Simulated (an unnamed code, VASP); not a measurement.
## Two plane-wave programs on Fe2O3

File INCAR:

```
PREC = Accurate
ENCUT = 600
EDIFF = 1E-7
ISMEAR = -1
SIGMA = 0.05
LREAL = False
LASPH = True
NELM = 200
ALGO = Normal
ISIF = 3
LWAVE = False
LCHARG = False
ISPIN = 2
MAGMOM = 3 3 3 3 0 0 0 0 0 0
LORBIT = 11
LMAXMIX = 4
GGA = B5
ALDAX = 1.0
AGGAX = 1.0
AGGAC = 1.0
ALDAC = 0.0
IVDW = 13
IBRION = 2
NSW = 60
EDIFFG = -0.01
VDW_S6 = 1.0
VDW_S8 = 2.34076671
VDW_A1 = 0.44488865
VDW_A2 = 4.0933009
GGA_COMPAT = False
NELMIN = 4
KPAR = 4
```

The input KPOINTS:

```
Automatic mesh
0
Gamma
  7 7 7
```

POSCAR

```
Fe2O3
1.0
    2.5190000000      1.4543453281      4.5906666667
   -2.5190000000      1.4543453281      4.5906666667
    0.0000000000     -2.9086906562      4.5906666667
Fe O
4 6
Direct
    0.3553000000      0.3553000000      0.3553000000
    0.1447000000      0.1447000000      0.1447000000
    0.6447000000      0.6447000000      0.6447000000
    0.8553000000      0.8553000000      0.8553000000
    0.5559000000      0.2500000000      0.9441000000
    0.2500000000      0.9441000000      0.5559000000
    0.9441000000      0.5559000000      0.2500000000
    0.4441000000      0.7500000000      0.0559000000
    0.7500000000      0.0559000000      0.4441000000
    0.0559000000      0.4441000000      0.7500000000
```

input.yaml

```yaml
crystal:
  lattice:
    - [2.519, 1.4543453281, 4.5906666667]
    - [-2.519, 1.4543453281, 4.5906666667]
    - [0.0, -2.9086906562, 4.5906666667]
  atoms:
    - { symbol: Fe, position: [0.3553, 0.3553, 0.3553], spin: 3.0 }
    - { symbol: Fe, position: [0.1447, 0.1447, 0.1447], spin: 3.0 }
    - { symbol: Fe, position: [0.6447, 0.6447, 0.6447], spin: 3.0 }
    - { symbol: Fe, position: [0.8553, 0.8553, 0.8553], spin: 3.0 }
    - { symbol: O, position: [0.5559, 0.25, 0.9441] }
    - { symbol: O, position: [0.25, 0.9441, 0.5559] }
    - { symbol: O, position: [0.9441, 0.5559, 0.25] }
    - { symbol: O, position: [0.4441, 0.75, 0.0559] }
    - { symbol: O, position: [0.75, 0.0559, 0.4441] }
    - { symbol: O, position: [0.0559, 0.4441, 0.75] }
hamiltonian:
  xc: blyp
  pseudopotentials: { kind: paw }
  dispersion: d4
magnetization:
  spin_polarized: true
kpoints:
  mp_grid: { grid: [7, 7, 7] }
scf:
  occupations: { method: fermi_dirac, width: 0.05 }
output:
  forces: true
  stress: true
relax:
  f_tol: 0.01
  max_steps: 40
  cell: { stress_tol: 0.05 }
```

Alike in both runs: task relaxation of cell and atoms; functional BLYP; dispersion D4; k mesh 7 × 7 × 7; occupations fermi-dirac, width 0.05 eV; collinear spin.

```csv
,VASP,unnamed code
version,VASP 6.6.1,unnamed code
potentials or method,"VASP PAW PBE potentials, release 64 (Fe, O)",unnamed-code PAW
plane-wave cutoff (eV),600,420
valence electrons in the cell,68,100
```

VASP gave:

| Property | Result |
| --- | --- |
| net moment per atom (μB) | 0.40 |
| size of the moment on the site where the two differ most (μB) | 0.93 |
| relaxed volume (Å³/atom) | 8.82 |
| relaxed length of the cell vector where the two differ most in proportion (Å) | 5.221 |

Q: What did the unnamed code give for the same quantities?

A: net moment per atom (μB): 0.40; size of the moment on the site where the two differ most (μB): 0.83; relaxed volume (Å³/atom): 9.53; relaxed length of the cell vector where the two differ most in proportion (Å): 5.326.

VASP's potentials were made for PBE, not for BLYP. Site moments also hang on the region over which each program counts them. VASP's potentials hold 68 valence electrons a cell and the unnamed code's 100, so a difference there can come from the potentials and not from the codes.

Noted on the unnamed code's run: the plane-wave basis is chosen anew once the cell has moved, so the energies of steps on either side of that aren't comparable.

How long it took:

- unnamed code: 6.9 min of wall time on 4 threads of an Intel Xeon at 2.7 GHz, started by `dft run input.yaml --threads 4 --pin off --max-ram 11264MiB --backend cpu --events-out ev --progress --plain --runs-dir out`.

Each run was timed once on a shared host, so it is rough. The unnamed code's time covers its whole relaxation, of 31 steps. The unnamed code was a development build.
